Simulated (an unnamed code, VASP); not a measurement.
## One calculation of CsSnBr3, two programs

The input INCAR:

```
SYSTEM = CsSnBr3
PREC = Accurate
ENCUT = 500
EDIFF = 1E-6
ISMEAR = 0
SIGMA = 0.02
LREAL = .False.
LASPH = .True.
NELM = 120
ALGO = Normal
ISIF = 2
LWAVE = .False.
LCHARG = .True.
GGA = PE
LELF = .True.
LVHAR = .True.
NBANDS = 30
GGA_COMPAT = .False.
```

Contents of KPOINTS:

```
regular mesh
0
Gamma
  6 6 6
  0 0 0
```

POSCAR

```
CsSnBr3
1.0
    5.9484349371      0.0000000000      0.0000000000
    0.0000000000      5.9484349371      0.0000000000
    0.0000000000      0.0000000000      5.8780497709
Cs Sn Br
1 1 3
Direct
    0.0000000000      0.0000000000      0.0000000000
    0.5000000000      0.5000000000      0.5000000000
    0.5000000000      0.5000000000      0.0000000000
    0.5000000000      0.0000000000      0.5000000000
    0.0000000000      0.5000000000      0.5000000000
```

Input for the unnamed code:

```yaml
crystal:
  lattice:
    - [5.9484349371, 0.0, 0.0]
    - [0.0, 5.9484349371, 0.0]
    - [0.0, 0.0, 5.8780497709]
  atoms:
    - { symbol: Cs, position: [0.0, 0.0, 0.0] }
    - { symbol: Sn, position: [0.5, 0.5, 0.5] }
    - { symbol: Br, position: [0.5, 0.5, 0.0] }
    - { symbol: Br, position: [0.5, 0.0, 0.5] }
    - { symbol: Br, position: [0.0, 0.5, 0.5] }
basis:
  ecutwfc: 420
kpoints:
  mp_grid: { grid: [6, 6, 6] }
  band_path:
    path:
      - [[0.0, 0.0, 0.0], [0.0, 0.5, 0.0], [0.5, 0.5, 0.0], [0.0, 0.0, 0.0], [0.0, 0.0, 0.5], [0.0, 0.5, 0.5], [0.5, 0.5, 0.5], [0.0, 0.0, 0.5]]
      - [[0.0, 0.5, 0.0], [0.0, 0.5, 0.5]]
      - [[0.5, 0.5, 0.0], [0.5, 0.5, 0.5]]
    npoints: 10
hamiltonian:
  xc: pbe
  pseudopotentials: { kind: paw }
scf:
  occupations: { method: gaussian, width: 0.02 }
  n_extra_bands: 8
output:
  forces: true
  stress: true
  eigenvalues: true
```

Alike in both runs: task single point; functional PBE; k mesh 6 × 6 × 6; occupations gaussian, width 0.02 eV; no spin polarisation.

|  | VASP | unnamed code |
| --- | --- | --- |
| version | VASP 6.6.1 | unnamed code |
| potentials or method | VASP PAW PBE potentials, release 64 (Cs_sv, Sn_d, Br), cutoff 500 eV | scalar-relativistic, plane waves, PAW |
| valence electrons in the cell | 44 | 44 |

|  | VASP | unnamed code | unnamed code less VASP |
| --- | --- | --- | --- |
| gap on the k mesh at the Fermi level (eV) | 0.70 | 0.70 | 0.000 |
| least direct gap on the mesh (eV) | 0.70 | 0.70 | 0.000 |
| pressure (GPa) | -0.3 | -0.3 | +0.01 |
| traceless stress, the component that is largest in VASP (GPa) | 0.27 | 0.27 | 0.000 |

Neither program's run includes spin-orbit coupling.

How long it took:

|  | unnamed code | VASP |
| --- | --- | --- |
| wall time | 7.5 s | not given |
| run on | 4 threads | 1 core |
| processor | Intel Xeon at 2.7 GHz | AMD EPYC 7R43 (Zen 3) |
| launch command | `dft run input.yaml --threads 4 --pin off --max-ram 10240MiB --backend cpu --events-out ev --progress --plain --runs-dir out` | `mpirun -np 1 vasp_std > vasp.out` |

Each run was timed once on a shared host, so it is rough. A time includes anything else that the run computed. The unnamed code was a development build. These times show the scale of the cost.
